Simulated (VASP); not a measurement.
# ZnF2 (P4_2/mnm) in VASP: elastic constants with LDA

Aim: the elastic constants of ZnF2 with LDA.

All numbers are computed with VASP 6.6.1; they aren't measurements. Logs are shortened: lines on timing, memory, paths and dates and some standing lists are left out, and cuts for length are marked.

## 1. The cell of the first run

It takes space group P4_2/mnm (No. 136, tetragonal). The conventional cell has a = 4.631 Å, b = 4.631 Å, c = 3.088 Å, α = 90.00°, β = 90.00°, γ = 90.00°. Zn (site symmetry mmm) has 6 F at 1.99 to 2.01 Å within 2.6 Å. F (site symmetry m2m) has 3 Zn at 1.99 to 2.01 Å and 1 F at 2.58 Å within 2.6 Å.

## 2. Elastic constants, LDA

Contents of INCAR:

```
ALGO = Normal ; EDIFF = 1E-8
ENCUT = 600 ; GGA = CA
GGA_COMPAT = False ; IBRION = 6
ISIF = 3 ; ISMEAR = 0
LASPH = True ; LCHARG = False
LREAL = False ; LWAVE = False
NELM = 120 ; NFREE = 2
NSW = 1 ; POTIM = 0.015
PREC = Accurate ; SIGMA = 0.01
```

Contents of KPOINTS:

```
k-points
0
Gamma
  4 4 6
```

Contents of POSCAR:

```
ZnF2
1.0
    4.6306692485      0.0000000000      0.0000000000
    0.0000000000      4.6306692485      0.0000000000
    0.0000000000      0.0000000000      3.0879796228
Zn F
2 4
Direct
    0.0000000000      0.0000000000      0.0000000000
    0.5000000000      0.5000000000      0.5000000000
    0.3032744543      0.3032744543      0.0000000000
    0.1967255457      0.8032744543      0.5000000000
    0.6967255457      0.6967255457      0.0000000000
    0.8032744543      0.1967255457      0.5000000000
```

Potentials or basis: VASP PAW LDA potentials, release 64 (Zn, F).

Run with:

```sh
cat potpaw_LDA.64/Zn/POTCAR potpaw_LDA.64/F/POTCAR > POTCAR
mpirun -np 1 vasp_std > vasp.out
```

OUTCAR:

```text
EDIFF = 1E-8
   ENCUT = 600
   GGA = CA
   IBRION = 6
   ISIF = 3
   ISMEAR = 0
   LASPH = True
   LREAL = False
   NELM = 120
   NFREE = 2
   NSW = 1
   POTIM = 0.015
   PREC = Accurate

 ion  position               nearest neighbor table
   1  0.000  0.000  0.000-   3 1.99   5 1.99   4 2.01   6 2.01   4 2.01   6 2.01
   2  0.500  0.500  0.500-   4 1.99   6 1.99   5 2.01   3 2.01   3 2.01   5 2.01
   3  0.303  0.303  0.000-   1 1.99   2 2.01   2 2.01
   4  0.197  0.803  0.500-   2 1.99   1 2.01   1 2.01
   5  0.697  0.697  0.000-   1 1.99   2 2.01   2 2.01
   6  0.803  0.197  0.500-   2 1.99   1 2.01   1 2.01

  LATTYP: Found a simple tetragonal cell.
 ALAT       =     4.6306692485
 C/A-ratio  =     0.6668538514

  Lattice vectors:

 A1 = (   4.6306692485,   0.0000000000,   0.0000000000)
 A2 = (   0.0000000000,   4.6306692485,   0.0000000000)
 A3 = (   0.0000000000,   0.0000000000,   3.0879796228)

Analysis of symmetry for initial positions (statically):
=====================================================================
 Subroutine PRICEL returns:
 Original cell was already a primitive cell.

 Routine SETGRP: Setting up the symmetry group for a
 simple tetragonal supercell.

 Subroutine GETGRP returns: Found 16 space group operations
 (whereof  8 operations were pure point group operations)
 out of a pool of 16 trial point group operations.

The static configuration has the point symmetry D_2h.
 The point group associated with its full space group is D_4h.

Analysis of symmetry for dynamics (positions and initial velocities):
=====================================================================
 Subroutine PRICEL returns:
 Original cell was already a primitive cell.

 Routine SETGRP: Setting up the symmetry group for a
 simple tetragonal supercell.

 Subroutine GETGRP returns: Found 16 space group operations
 (whereof  8 operations were pure point group operations)
 out of a pool of 16 trial point group operations.

The dynamic configuration has the point symmetry D_2h.
 The point group associated with its full space group is D_4h.

 Subroutine INISYM returns: Found 16 space group operations
 (whereof  8 operations are pure point group operations),
 and found     1 'primitive' translations

----------------------------------------------------------------------------------------

                                     Primitive cell

  volume of cell :      66.2158

  direct lattice vectors                    reciprocal lattice vectors
     4.630669249  0.000000000  0.000000000     0.215951506  0.000000000  0.000000000
     0.000000000  4.630669249  0.000000000     0.000000000  0.215951506  0.000000000
     0.000000000  0.000000000  3.087979623     0.000000000  0.000000000  0.323836334

  length of vectors
     4.630669249  4.630669249  3.087979623     0.215951506  0.215951506  0.323836334

  position of ions in fractional coordinates (direct lattice)
     0.000000000  0.000000000  0.000000000
     0.500000000  0.500000000  0.500000000
     0.303274454  0.303274454  0.000000000
     0.196725546  0.803274454  0.500000000
     0.696725546  0.696725546  0.000000000
     0.803274454  0.196725546  0.500000000

  ion indices of the primitive-cell ions
   primitive index   ion index
[... 130 lines left out ...]

  FORCE on cell =-STRESS in cart. coord.  units (eV):
  Direction    XX          YY          ZZ          XY          YZ          ZX
  --------------------------------------------------------------------------------------
  -------------------------------------------------------------------------------------
  Total        0.2096455      0.2096455      0.3608019      0.0000000      0.0000000      0.0000000
  in kB        5.0726418      5.0726418      8.7300634      0.0000000      0.0000000      0.0000000
  external PRESSURE =       6.2917823 kB  Pullay stress =       0.0000000 kB
[... 101 lines left out ...]
  FREE ENERGIE OF THE ION-ELECTRON SYSTEM (eV)
  ---------------------------------------------------
  free  energy   TOTEN  =       -27.0320722837 eV

  energy  without entropy=      -27.0320722837  energy(sigma->0) =      -27.03207228

[... ionic steps 4 to 18 ...]

--------------------------------------- Ionic step       19  -------------------------------------------

 number of electron      52.0000015 magnetization

------------------------ aborting loop because EDIFF is reached ----------------------------------------
[... 75 lines left out ...]
--------------------------------------- Ionic step       21  -------------------------------------------

 number of electron      52.0000013 magnetization

 Free energy of the ion-electron system (eV)
  ---------------------------------------------------
  ext. energy  EPLUGINS =         0.00000000
  ---------------------------------------------------
  free energy    TOTEN  =       -27.04184152 eV

  energy without entropy =      -27.04184152  energy(sigma->0) =      -27.04184152

 E-fermi :  -0.9524     XC(G=0): -11.2555

 val. band max:       -1.0136898005   @ k =   0.0000   0.0000   0.0000
 cond. band min:       2.3885439915   @ k =   0.0000   0.0000   0.0000
 fundamental gap:      3.4022337920
 Fermi energy:        -0.9523786819

 k-point     1 :       0.0000    0.0000    0.0000
  band No.  band energies     occupation
      1     -22.9378      2.00000
      2     -22.0053      2.00000
      3     -22.0051      2.00000
      4     -21.9684      2.00000
      5      -7.8252      2.00000
      6      -6.8146      2.00000
[... 805 lines left out ...]
     30      10.1708      0.00000
     31      11.2478      0.00000

 [... further k-points ...]

------------------------ aborting loop because EDIFF is reached ----------------------------------------

  FORCE on cell =-STRESS in cart. coord.  units (eV):
  Direction    XX          YY          ZZ          XY          YZ          ZX
  --------------------------------------------------------------------------------------
  -------------------------------------------------------------------------------------
  Total        0.2175157      0.2175157      0.3692776      0.0012069     -0.0340721     -0.0340721
  in kB        5.2630705      5.2630705      8.9351444      0.0292014     -0.8244185     -0.8244184
  external PRESSURE =       6.4870951 kB  Pullay stress =       0.0000000 kB
[... 21 lines left out ...]
  FREE ENERGIE OF THE ION-ELECTRON SYSTEM (eV)
  ---------------------------------------------------
  free  energy   TOTEN  =       -27.0418415150 eV

  energy  without entropy=      -27.0418415150  energy(sigma->0) =      -27.04184152

 INTERNAL STRAIN TENSORS FROM STRAINED CELLS
 ============================================

 INTERNAL STRAIN TENSOR FOR ION    1 for displacements in x,y,z  (eV/Angst):
          X           Y           Z          XY          YZ          ZX
  --------------------------------------------------------------------------------
  x     0.00000    -0.00000     0.00000     0.00000     0.00000    -0.00000
  y     0.00000    -0.00000    -0.00000     0.00000     0.00000     0.00000
  z     0.00000     0.00000    -0.00000     0.00000     0.00000    -0.00000

 INTERNAL STRAIN TENSORS FROM DISPLACED ATOMS
 ============================================

 INTERNAL STRAIN TENSOR FOR ION    1 for displacements in x,y,z  (eV/Angst):
          X           Y           Z          XY          YZ          ZX
  --------------------------------------------------------------------------------
  x     0.00000     0.00000     0.00000     0.00000     0.00000     0.00000
  y     0.00000     0.00000     0.00000     0.00000     0.00000     0.00000
  z     0.00000     0.00000     0.00000     0.00000     0.00000     0.00000

 INTERNAL STRAIN TENSOR FOR ION    6 for displacements in x,y,z  (eV/Angst):
          X           Y           Z          XY          YZ          ZX
  --------------------------------------------------------------------------------
  x     0.72289     0.26431     2.52718     1.60866     0.00000     0.00000
  y    -0.26431    -0.72289    -2.52718    -1.60866     0.00000     0.00000
  z     0.00000     0.00000     0.00000     0.00000    -2.27113     2.27113

 Eigenvectors and eigenvalues of the dynamical matrix
 ----------------------------------------------------

   1 f  =   16.203275 THz   101.808179 2PiTHz  540.483077 cm-1    67.011331 meV
             X         Y         Z           dx          dy          dz
      0.000000  0.000000  0.000000    -0.000000    0.000000   -0.000000
      2.315335  2.315335  1.543990    -0.000000    0.000000    0.000000
      1.404364  1.404364  0.000000     0.353553    0.353553    0.000000
      0.910971  3.719698  1.543990     0.353553   -0.353553   -0.000000
      3.226306  3.226306  0.000000    -0.353553   -0.353553    0.000000
      3.719698  0.910971  1.543990    -0.353553    0.353553   -0.000000
[... 145 lines left out ...]
  18 f/i=    0.014579 THz     0.091601 2PiTHz    0.486297 cm-1     0.060293 meV
             X         Y         Z           dx          dy          dz
      0.000000  0.000000  0.000000     0.425666    0.366130    0.000000
      2.315335  2.315335  1.543990     0.425444    0.365872    0.000000
      1.404364  1.404364  0.000000     0.229965    0.197605    0.000000
      0.910971  3.719698  1.543990     0.231139    0.198971    0.000000
      3.226306  3.226306  0.000000     0.229965    0.197605    0.000000
      3.719698  0.910971  1.543990     0.231139    0.198971    0.000000

--------------------------------------------------------------------------------------------------------

 ELASTIC MODULI CONTR FROM IONIC RELAXATION (kBar)
 Direction    XX          YY          ZZ          XY          YZ          ZX
 --------------------------------------------------------------------------------
 XX        -161.4010    151.3478    -25.7359     -0.0000     -0.0000      0.0000
 YY         151.3478   -161.4010    -25.7359      0.0000      0.0000     -0.0000
 ZZ         -25.7359    -25.7359   -131.7658     -0.0000      0.0000      0.0000
 XY          -0.0000      0.0000      0.0000    -24.5446     -0.0000     -0.0000
 YZ          -0.0000      0.0000      0.0000     -0.0000   -102.4979     -0.0000
 ZX           0.0000     -0.0000      0.0000     -0.0000     -0.0000   -102.4978
 --------------------------------------------------------------------------------

 TOTAL ELASTIC MODULI (kBar)
 Direction    XX          YY          ZZ          XY          YZ          ZX
 --------------------------------------------------------------------------------
 XX        1344.2889   1327.7959   1118.5394     -0.0000     -0.0000      0.0000
 YY        1327.7959   1344.2889   1118.5394      0.0000      0.0000     -0.0000
 ZZ        1118.5394   1118.5394   2246.2113     -0.0000      0.0000      0.0000
 XY          -0.0000      0.0000      0.0000    938.3685     -0.0000     -0.0000
 YZ          -0.0000      0.0000      0.0000     -0.0000    364.5504     -0.0000
 ZX           0.0000     -0.0000      0.0000     -0.0000     -0.0000    364.5506
 --------------------------------------------------------------------------------
```

Wall time 23 min (1 thread of AMD EPYC 9755, shared host); peak memory 0.29 GiB.

What came out:

* Voigt bulk modulus: 134 GPa
* Highest phonon frequency at Γ, LO-TO splitting left out: 540 cm⁻¹

Phonon frequencies in cm⁻¹ (negative: imaginary):
| q point | frequencies |
| --- | --- |
| (0.000, 0.000, 0.000) | 0 0 0 31 116 158 158 237 255 255 264 264 323 366 384 419 419 540 |

Elastic tensor in Voigt notation (GPa, in the Cartesian axes of the cell as first typed):
```
134 133 112   0   0   0
133 134 112   0   0   0
112 112 225   0   0   0
  0   0   0  36   0   0
  0   0   0   0  36   0
  0   0   0   0   0  94
```

Clamped-ion elastic tensor (GPa):
```
151 118 114   0   0   0
118 151 114   0   0   0
114 114 238   0   0   0
  0   0   0  47   0   0
  0   0   0   0  47   0
  0   0   0   0   0  96
```
